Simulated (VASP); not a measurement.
Input of a VASP 6.6.1 run:

The input INCAR:

```
  ALGO = Normal
  EDIFF = 1E-6
  ENCUT = 500
  GGA = PE
  GGA_COMPAT = F
  ISIF = 2
  ISMEAR = 0
  LASPH = T
  LCHARG = F
  LREAL = F
  LWAVE = F
  NBANDS = 26
  NELM = 120
  PREC = Accurate
  SIGMA = 0.2
```

KPOINTS

```
k-points
0
Gamma
  4 4 2
```

POSCAR

```
SbSe5
1.0
    3.9001376599      0.0000000000      0.1099263997
    0.0000000000      4.7115597981      0.0000000000
   -1.1296684778      0.0000000000      8.0668239694
Sb Se
1 5
Direct
    0.0000000000      0.0000000000      0.0000000000
   -0.1277575668      0.5000000000      0.3409503676
    0.6321244238      0.0000000000      0.3132649392
    1.1277575668      0.5000000000      0.6590496324
    0.3678755762      0.0000000000      0.6867350608
    0.5000000000      0.5000000000      0.0000000000
```

Potentials or basis: VASP PAW PBE potentials, release 64 (Sb, Se).

Launch:

```console
$ cat potpaw_PBE.64/Sb/POTCAR potpaw_PBE.64/Se/POTCAR > POTCAR
$ mpirun -np 1 vasp_std > vasp.out
```

Question: Estimate the pressure.

Answer: 0.1 GPa.

Question: Estimate the largest force.

Answer: 0.107 eV/Å.

Question: What does it give for the band gap on the k mesh?

Answer: Zero (an odd number of electrons rules out a gap without spin polarisation).

Forces on the atoms (eV/Å):
```
Sb   0.000  0.000  0.000
Se   0.075  0.000  0.076
Se   0.015  0.000 -0.062
Se  -0.075  0.000 -0.076
Se  -0.015  0.000  0.062
Se   0.000  0.000  0.000
```

Caveat: the k points lie up to 0.41 Å⁻¹ apart, too coarse for converged energies and pressures of a metal; spin-orbit coupling is left out, which moves the levels of the heavy elements; an odd number of electrons without spin polarisation forces a metal; a magnetic or distorted state may lie lower.

Run time: the PBE single point behind this (6 atoms in its input) took 37 s of wall time on one MPI rank of Intel Xeon 8481C. The host was shared with other jobs, which can slow a run.
